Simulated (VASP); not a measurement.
Here is a VASP 6.6.1 calculation.

Contents of INCAR:

```
SYSTEM = H6C2O
  ALGO = Normal
  EDIFF = 1E-6
  ENCUT = 520
  GGA = PE
  GGA_COMPAT = .FALSE.
  ISIF = 2
  ISMEAR = -1
  IVDW = 12
  LASPH = .TRUE.
  LCHARG = .TRUE.
  LELF = .TRUE.
  LREAL = Auto
  LVHAR = .TRUE.
  LWAVE = .FALSE.
  NBANDS = 64
  NELM = 120
  PREC = Accurate
  SIGMA = 0.05
```

Contents of KPOINTS:

```
k-points
0
G
  1 1 1
  0 0 0
```

POSCAR

```
H6C2O
1.0
    7.5290720000      0.0000000000      0.0000000000
    0.0000000000      7.5290720000      0.0000000000
    0.0000000000      0.0000000000      7.5290720000
C O H
8 4 24
Direct
    0.3836063727     -0.0488373600      0.1638714572
    0.2886013044      0.1182748684      0.1119128626
    0.8874666094      0.0506436915      0.6365990390
    0.7301165403      0.1779236538      0.6300510873
    0.1392601904      0.6514083010      0.5455121162
    0.3300805199      0.5940572756      0.5379547440
    0.9219861359      0.6465869897      0.0685741882
    0.7628961444      0.5300653254      0.0859601290
    0.1148879968      0.1314903085      0.1848833429
    0.6352177267      0.2255390837      0.8045878695
    0.3834602724      0.5372109604      0.3790772621
    0.8161696422      0.3510924055      0.1331903852
    0.0631817573      0.2384623231      0.1212500027
    0.3592740247      0.2405077279      0.1342263695
    0.2818541249      0.1231625890     -0.0307209175
    0.5275550559     -0.0290341227      0.1434971003
    0.3706698515     -0.0850835269      0.3160681688
    0.3173299445     -0.1667004911      0.1012475375
    0.5176202326      0.2343316680      0.7609702763
    0.7453109759      0.3012323431      0.5533484073
    0.6028764235      0.1090041376      0.5691006807
    0.8860852971     -0.0393009922      0.5339037799
    1.0161411659      0.1198554085      0.6295065315
    0.9372735445     -0.0256738148      0.7511284259
    0.4619028746      0.4319124588      0.3716925539
    0.4181258992      0.6984658933      0.5890898639
    0.3570161104      0.4910432521      0.6541177983
    0.0980466119      0.7139790933      0.6685020412
    0.1121253722      0.7484986198      0.4508125304
    0.0380126528      0.5452863248      0.5369984508
    0.7473032533      0.2820135071      0.0296849333
    0.6737085261      0.5566821515      0.2124431802
    0.6940961648      0.5203164480     -0.0326335038
    0.8923676118      0.7687268763      0.0015008490
    0.9553634233      0.6805353967      0.2034513682
    1.0330755238      0.5908297862     -0.0085136654
```

Potentials or basis: VASP PAW PBE potentials, release 64 (C, O, H).

Run with:

```console
$ cat potpaw_PBE.64/C/POTCAR potpaw_PBE.64/O/POTCAR potpaw_PBE.64/H/POTCAR > POTCAR
$ mpirun -np 1 vasp_gam > vasp.out
```

**Question.** Estimate the band gap on the k mesh.

**Answer.** 3.91 eV.

**Question.** Predict the largest force.

**Answer.** 5.158 eV/Å.

**Question.** Predict the pressure.

**Answer.** 0.2 GPa.

Stress tensor (GPa, compression positive):
```
-1.34  0.12  0.51
 0.12  1.17  1.20
 0.51  1.20  0.70
```

Caveat: the k points lie up to 0.83 Å⁻¹ apart.

The PBE+D3(BJ) single point behind this (36 atoms in its input) needed 61 s (wall time) on one MPI rank of AMD EPYC (Zen 3). The host was shared with other jobs.
